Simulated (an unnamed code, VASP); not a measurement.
# One calculation of CsH, two programs

INCAR

```
PREC = Accurate ; ENCUT = 500
EDIFF = 1E-6 ; ISMEAR = 0
SIGMA = 0.01 ; LREAL = False
LASPH = True ; NELM = 120
ALGO = Normal ; ISIF = 2
LWAVE = False ; LCHARG = False
GGA = PE ; NBANDS = 12
GGA_COMPAT = False
```

KPOINTS

```
regular mesh
0
Gamma
  6 6 6
```

File POSCAR:

```
CsH
1.0
    0.0000000000      3.5637249031      3.5637249031
    3.5637249031      0.0000000000      3.5637249031
    3.5637249031      3.5637249031      0.0000000000
Cs H
1 1
Direct
    0.0000000000      0.0000000000      0.0000000000
    0.2500000000      0.2500000000      0.2500000000
```

Input for the unnamed code:

```yaml
crystal:
  lattice:
    - [0.0, 3.5637249031, 3.5637249031]
    - [3.5637249031, 0.0, 3.5637249031]
    - [3.5637249031, 3.5637249031, 0.0]
  atoms:
    - { symbol: Cs, position: [0.0, 0.0, 0.0] }
    - { symbol: H, position: [0.25, 0.25, 0.25] }
kpoints:
  mp_grid: { grid: [6, 6, 6] }
hamiltonian:
  xc: pbe
scf:
  occupations: { method: fixed }
  n_extra_bands: 4
output:
  forces: true
  stress: true
  eigenvalues: true
```

Alike in both runs: task single point; functional PBE; k mesh 6 × 6 × 6; no spin polarisation.

|  | VASP | unnamed code |
| --- | --- | --- |
| version | VASP 6.6.1 | unnamed code |
| potentials or method | VASP PAW PBE potentials, release 64 (Cs_sv, H) | plane waves, PAW |
| plane-wave cutoff (eV) | 500 | 420 |
| occupations | gaussian, width 0.01 eV | fixed |
| valence electrons in the cell | 10 | 10 |

```csv
,VASP,unnamed code,unnamed code less VASP
gap on the k mesh at the Fermi level (eV),2.91,2.91,+0.002
pressure (GPa),-0.3,-0.3,+0.02
```

Spin-orbit coupling is off throughout.

Time and hardware:

|  | unnamed code | VASP |
| --- | --- | --- |
| wall time | 0.85 s | not given |
| run on | 2 threads | 1 core |
| processor | Arm Neoverse V2 | Intel Xeon 8259CL |
| launch command | `dft run input.yaml --threads 2 --pin off --max-ram 2764MiB --backend cpu --events-out ev --progress --plain --runs-dir out` | `mpirun -np 1 vasp_std > vasp.out` |

Each run was timed once on a host shared with other jobs, which can slow it. A time includes anything else that the run computed. The unnamed code was a development build. These times show the scale of the cost.
